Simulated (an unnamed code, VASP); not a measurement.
## One calculation of CoIr2, two programs

The input POSCAR:

```
CoIr2
1.0
    4.9902740000      0.0000000000      0.0000000000
    0.0000000000      4.9902740000      0.0000000000
    0.0000000000      0.0000000000      3.4501440000
Co Ir
2 4
Direct
    0.0000000000      0.0000000000      0.0000000000
    0.5000000000      0.5000000000      0.5000000000
    0.3056000000      0.3056000000      0.0000000000
    0.1944000000      0.8056000000      0.5000000000
    0.6944000000      0.6944000000      0.0000000000
    0.8056000000      0.1944000000      0.5000000000
```

File INCAR.step1:

```
PREC = Accurate
ENCUT = 660
ISMEAR = 0
SIGMA = 0.0651
LREAL = F
LASPH = T
NELM = 120
NBANDS = 36
GGA = PE
ALGO = Normal
EDIFF = 1E-5
LWAVE = T
LCHARG = F
GGA_COMPAT = F
```

File INCAR.step2:

```
PREC = Accurate
ENCUT = 660
EDIFF = 1E-6
ISMEAR = 0
SIGMA = 0.0651
LREAL = F
LASPH = T
NELM = 120
ALGO = Normal
ISIF = 2
LWAVE = F
LCHARG = F
METAGGA = R2SCAN
LMIXTAU = T
NBANDS = 36
ISTART = 1
GGA_COMPAT = F
```

The input KPOINTS:

```
Automatic mesh
0
Gamma
  7 7 10
```

Input for the unnamed code:

```yaml
crystal:
  lattice:
    - [4.990274, 0.0, 0.0]
    - [0.0, 4.990274, 0.0]
    - [0.0, 0.0, 3.450144]
  atoms:
    - { symbol: Co, position: [0.0, 0.0, 0.0] }
    - { symbol: Co, position: [0.5, 0.5, 0.5] }
    - { symbol: Ir, position: [0.3056, 0.3056, 0.0] }
    - { symbol: Ir, position: [0.1944, 0.8056, 0.5] }
    - { symbol: Ir, position: [0.6944, 0.6944, 0.0] }
    - { symbol: Ir, position: [0.8056, 0.1944, 0.5] }
  symmetry: { tolerance: 0.0003 }
kpoints:
  mp_grid: { grid: [7, 7, 10], shift: [0, 0, 0] }
  band_path:
    path:
      - [0.0, 0.0, 0.0]
      - [0.0, 0.5, 0.0]
      - [0.5, 0.5, 0.0]
      - [0.0, 0.0, 0.0]
      - [0.0, 0.0, 0.5]
      - [0.0, 0.5, 0.5]
      - [0.5, 0.5, 0.5]
      - [0.0, 0.0, 0.5]
      - [0.0, 0.5, 0.0]
      - [0.0, 0.5, 0.5]
      - [0.5, 0.5, 0.0]
    npoints: 6
magnetization:
  spin_polarized: false
scf:
  occupations: { method: gaussian, width: 0.0651 }
  lower_state_search: "off"
  max_iter: 200
hamiltonian:
  pseudopotentials: { kind: paw }
  xc: r2scan
basis:
  ecutwfc: 500
  fft_grid_basis: typed
output:
  forces: true
  stress: true
  eigenvalues: true
  bader: true
  populations: true
  elf: true
  write_potential: true
  volumetric_format: npy
  dos:
    e_range: [-12, 8]
    de: 0.05
    projected: { site_lists: { Co: [Co], Ir: [Ir] } }
checkpoint:
  read: saved_state
```

Alike in both runs: task single point; functional r2SCAN; k mesh 7 × 7 × 10; occupations gaussian, width 0.0651 eV; no spin polarisation.

```csv
,VASP,unnamed code
version,VASP 6.6.1,unnamed code
potentials or method,"VASP PAW PBE potentials, release 64 (Co, Ir)",PAW plane waves
plane-wave cutoff (eV),660,500
valence electrons in the cell,54,102
```

|  | VASP | unnamed code | unnamed code less VASP |
| --- | --- | --- | --- |
| pressure (GPa) | 40.2 | 39.7 | -0.53 |
| traceless stress, the component that is largest in VASP (GPa) | 11.38 | 11.36 | -0.022 |
| rms of the force components (eV/Å) | 0.504 | 0.495 | -0.0090 |

VASP's potentials were made for PBE, not for r2SCAN. Atom by atom the forces differ by 0.009 eV/Å (rms over components). Both programs put the cell under a high pressure, so it lies far from rest at this level. VASP's potentials hold 54 valence electrons a cell and the unnamed code's 102, so a difference there can come from the potentials and not from the codes.

Spin-orbit coupling is off throughout.
